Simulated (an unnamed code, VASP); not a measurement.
**One calculation of InAs, two programs**

```xyz
2
Lattice="-0.0806 3.0504 3.0504 3.0504 -0.0806 3.0504 3.0504 3.0504 -0.0806" Properties=species:S:1:pos:R:3 pbc="T T T"
In   -0.0129   -0.0129   -0.0129
As    1.5180    1.5180    1.5180
```

Change from the starting cell: epitaxial_111 strain +2.5%.

Alike in both runs: task single point; functional PBE; k mesh 8 × 8 × 8; occupations fermi-dirac, width 0.02 eV; no spin polarisation.

|  | VASP | unnamed code |
| --- | --- | --- |
| version | VASP 6.6.1 | unnamed code |
| potentials or method | VASP PAW PBE potentials, release 64 (In_d, As) | plane waves, PAW |
| plane-wave cutoff (eV) | 520 | 420 |
| valence electrons in the cell | 18 | 28 |

The unnamed code gave:

```
pressure (GPa)                                                : 0.2
traceless stress, the component that is largest in VASP (GPa) : 0.85
rms of the force components (eV/Å)                            : 0.006
```

Question: Which values does VASP return?

Answer: Pressure (GPa): 0.2; traceless stress, the component that is largest in VASP (GPa): 0.86; rms of the force components (eV/Å): 0.006.

Atom by atom the forces differ by 0.000 eV/Å (rms over components). With one functional, cell and mesh, what is left measures potentials, basis and numerics. VASP's potentials hold 18 valence electrons a cell and the unnamed code's 28, so a difference there can come from the potentials and not from the codes.

Cost of the runs:

- unnamed code: 4.8 s of wall time on 4 threads of an Intel Xeon at 2.5 GHz (Skylake/Cascade Lake), started by `dft run input.yaml --threads 4 --pin off --max-ram 4608MiB --backend cpu --events-out ev --progress --plain --runs-dir out`.

Each run was timed once on a host shared with other jobs, which can slow it. A run may also have computed things that aren't shown. The unnamed code was a development build.
